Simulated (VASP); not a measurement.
A run of VASP 6.6.1 is set up as follows.

Contents of INCAR:

```
ALGO     = Fast           # electronic algorithm
EDIFF    = 1E-6           # SCF threshold, eV
EDIFFG   = -0.01          # ionic threshold
ENCUT    = 600            # plane-wave cutoff, eV
GGA      = PE             # functional
IBRION   = 2              # ionic algorithm
ISIF     = 3              # what is computed and relaxed
ISMEAR   = 0              # smearing method
KPAR     = 4            
LASPH    = True           # aspherical terms in the spheres
LCHARG   = False          # write CHGCAR
LREAL    = False          # projectors in reciprocal space
LWAVE    = False          # write WAVECAR
NELM     = 60             # most SCF steps
NSW      = 100            # ionic steps
PREC     = Accurate       # precision mode
SIGMA    = 0.1            # smearing width, eV
```

File KPOINTS:

```
k-points
0
Gamma
  16 16 16
```

File POSCAR:

```
Ga3As
1.0
   -2.0791363849      2.0791363849      4.6443046520
    2.0791363849     -2.0791363849      4.6443046520
    2.0791363849      2.0791363849     -4.6443046520
Ga As
3 1
Direct
    0.5000000000      0.5000000000      0.0000000000
    0.2500000000      0.7500000000      0.5000000000
    0.7500000000      0.2500000000      0.5000000000
    0.0000000000      0.0000000000      0.0000000000
```

Potentials or basis: VASP PAW PBE potentials, release 64 (Ga_d, As).

Command:

```console
$ cat potpaw_PBE.64/Ga_d/POTCAR potpaw_PBE.64/As/POTCAR > POTCAR
$ mpirun -np 4 vasp_std > vasp.out
```

(1) Estimate the band gap on the k mesh.

(2) What does it give for the space group after relaxing (to 0.1 Å)?

Results:

(1) zero (bands 22 and 23 overlap by 4.22 eV).

(2) I4/mmm (No. 139).

The PBE cell relaxation behind this (4 atoms in its input) needed 27 min on 4 MPI ranks of virtual AMD Turin. The host was shared, so the time is rough.
